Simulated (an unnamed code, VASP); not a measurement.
# One calculation of AlIn3N4, two programs

```
Al In N
1.0
     3.23688   -4.57311    0.00000
     3.23688    4.57311    0.00000
     0.00000    0.00000    3.22877
Al In N
1 3 4
Cartesian
  3.2369 0.0000 1.6144
  1.6184 -2.2866 0.0000
  0.0000 0.0000 1.6144
  1.6184 2.2866 0.0000
  4.7082 0.0000 0.0000
  3.2369 -2.1662 1.6144
  3.2369 2.1662 1.6144
  1.7656 0.0000 0.0000
```

Alike in both runs: functional PBE; k mesh 4 × 4 × 6; occupations gaussian, width 0.1 eV; no spin polarisation.

The unnamed code relaxed the structure, and its values are those at the end. VASP's run is a single point on that final structure, the one shown.

|  | VASP | unnamed code |
| --- | --- | --- |
| version | VASP 6.6.1 | unnamed code |
| potentials or method | VASP PAW PBE potentials, release 64 (Al, In_d, N), cutoff 600 eV | scalar-relativistic, plane waves, PAW |
| valence electrons in the cell | 62 | 62 |

```csv
,VASP,unnamed code,unnamed code less VASP
gap on the k mesh at the Fermi level (eV),0.30,0.30,+0.001
least direct gap on the mesh (eV),0.30,0.30,+0.001
pressure (GPa),-0.2,-0.2,-0.04
rms of the force components (eV/Å),0.014,0.014,-0.0003
```

The functional is the same, so the differences come from potentials, cutoffs and numerics.

Cost of the runs:

- unnamed code: 60 s of wall time on 1 thread of an Arm Neoverse V2, started by `dft run input.yaml --threads 1 --pin off --max-ram 2560MiB --backend cpu --events-out ev --progress --plain --runs-dir out`.

Each run was timed once on a host shared with other jobs, which can slow it. The unnamed code's time covers its whole relaxation, of 6 steps. The unnamed code was a development build. These times show the scale of the cost.
